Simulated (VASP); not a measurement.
Sr2AlO:

```
Sr Al O
1.0
     3.72307    0.00000    0.00000
    -1.86154    3.22428    0.00000
     0.00000    0.00000    7.93393
Sr Al O
2 1 1
Direct
  0.33333 0.66667 0.18187
  0.66667 0.33333 0.81813
  0.00000 0.00000 0.50000
  0.00000 0.00000 0.00000
```

The cell was built from a structure type or drawn by symmetry, and may not be a known phase.

| Item | Value |
| --- | --- |
| Program | VASP 6.6.1 |
| Task | relaxation of cell and atoms |
| Functional | PBE |
| Potentials or basis | VASP PAW PBE potentials, release 64 (Sr_sv, Al, O) |
| Cutoff | 600 eV |
| k mesh | 6 × 6 × 2 |
| Occupations | gaussian, width 0.1 eV |
| Spin | no spin polarisation |

At the start: pressure 2.3 GPa; volume 23.81 Å³/atom.

Task: Where does the relaxation end?

Result: Over 5 steps the energy falls by 19.1 meV/atom and the volume is 24.68 Å³/atom (+3.7 %); space group P-3m1 (No. 164, to 0.1 Å) before and after.

Step by step:
```
step  energy change (eV)  largest force (eV/Å)  pressure (GPa)  volume (Å³)
   1              0.0000                0.1692            2.28        95.24
   2             -0.0699                0.0662           -0.40        99.95
   3             -0.0700                0.0763           -0.49       100.15
   4             -0.0754                0.0517           -0.18        99.31
   5             -0.0765                0.0348            0.04        98.72
```

Final structure:
```
Sr Al O
1.0
     3.70117    0.00000    0.00000
    -1.85058    3.20530    0.00000
     0.00000    0.00000    8.32165
Sr Al O
2 1 1
Direct
  0.33333 0.66667 0.18228
  0.66667 0.33333 0.81772
  0.00000 0.00000 0.50000
  0.00000 0.00000 0.00000
```

Caveat: the k points lie up to 0.38 Å⁻¹ apart in the final cell, too coarse for converged energies and pressures of a metal; an odd number of electrons without spin polarisation forces a metal; a magnetic or distorted state may lie lower.

The PBE cell relaxation behind this (4 atoms in its input) needed 4.9 min (wall time) on one MPI rank of Intel Xeon 8259CL. Launch command: `mpirun -np 1 vasp_std > vasp.out`. The host was shared with other jobs, which can slow a run.
